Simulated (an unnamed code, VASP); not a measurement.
**BaS: VASP beside the unnamed code**

File POSCAR:

```
BaS
1.0
    0.0000000000      3.2117958750      3.2117958750
    3.2117958750      0.0000000000      3.2117958750
    3.2117958750      3.2117958750      0.0000000000
Ba S
1 1
Direct
    0.0000000000      0.0000000000      0.0000000000
    0.5000000000      0.5000000000      0.5000000000
```

INCAR.step1

```
  PREC = Accurate
  ENCUT = 520
  ISMEAR = 0
  SIGMA = 0.01
  LREAL = False
  LASPH = True
  NELM = 60
  NBANDS = 15
  GGA = PE
  ALGO = Normal
  EDIFF = 1E-4
  LWAVE = True
  LCHARG = False
```

INCAR.step2

```
  PREC = Accurate
  ENCUT = 520
  EDIFF = 1E-6
  ISMEAR = 0
  SIGMA = 0.01
  LREAL = False
  LASPH = True
  NELM = 60
  ALGO = Normal
  ISIF = 2
  LWAVE = False
  LCHARG = True
  METAGGA = R2SCAN
  LMIXTAU = True
  LELF = True
  LVHAR = True
  NBANDS = 15
  ISTART = 1
```

File KPOINTS:

```
regular mesh
0
Gamma
  8 8 8
```

Input for the unnamed code:

```yaml
crystal:
  lattice:
    - [0.0, 3.211795875, 3.211795875]
    - [3.211795875, 0.0, 3.211795875]
    - [3.211795875, 3.211795875, 0.0]
  atoms:
    - { symbol: Ba, position: [0.0, 0.0, 0.0] }
    - { symbol: S, position: [0.5, 0.5, 0.5] }
kpoints:
  mp_grid: { grid: [8, 8, 8] }
  band_path:
    path:
      - [0.0, 0.0, 0.0]
      - [0.5, 0.0, 0.5]
      - [0.625, 0.25, 0.625]
      - [0.375, 0.375, 0.75]
      - [0.5, 0.5, 0.5]
      - [0.5, 0.25, 0.75]
      - [0.0, 0.5, 0.5]
    npoints: 1
hamiltonian:
  xc: r2scan
scf:
  occupations: { method: fixed }
  n_extra_bands: 4
output:
  forces: true
  stress: true
  eigenvalues: true
  write_density: true
  write_potential: true
  elf: true
  volumetric_format: npy
```

Alike in both runs: task single point; functional r2SCAN; k mesh 8 × 8 × 8; no spin polarisation.

```csv
,VASP,unnamed code
version,VASP 6.6.1,unnamed code
potentials or method,"VASP PAW PBE potentials, release 64 (Ba_sv, S)","plane waves, PAW"
plane-wave cutoff (eV),520,500
occupations,"gaussian, width 0.01 eV",fixed
valence electrons in the cell,16,16
```

|  | VASP | unnamed code | unnamed code less VASP |
| --- | --- | --- | --- |
| gap on the k mesh at the Fermi level (eV) | 2.49 | 2.58 | +0.087 |
| pressure (GPa) | 0.6 | 0.0 | -0.56 |

VASP's potentials were made for PBE, not for r2SCAN.

Spin-orbit coupling is off throughout.

Cost of the runs:

|  | VASP | unnamed code |
| --- | --- | --- |
| wall time | not given | 4.3 s |
| run on | 1 core | 2 threads |
| processor | Intel Xeon 6975P-C (Granite Rapids) | Arm Neoverse V1 |
| launch command | `mpirun -np 1 vasp_std > vasp.out` | `dft run input.yaml --threads 2 --pin off --max-ram 2211MiB --backend cpu --events-out ev --progress --plain --runs-dir out` |

Each run was timed once on a host shared with other jobs, which can slow it. A time includes anything else that the run computed. The unnamed code was a development build.
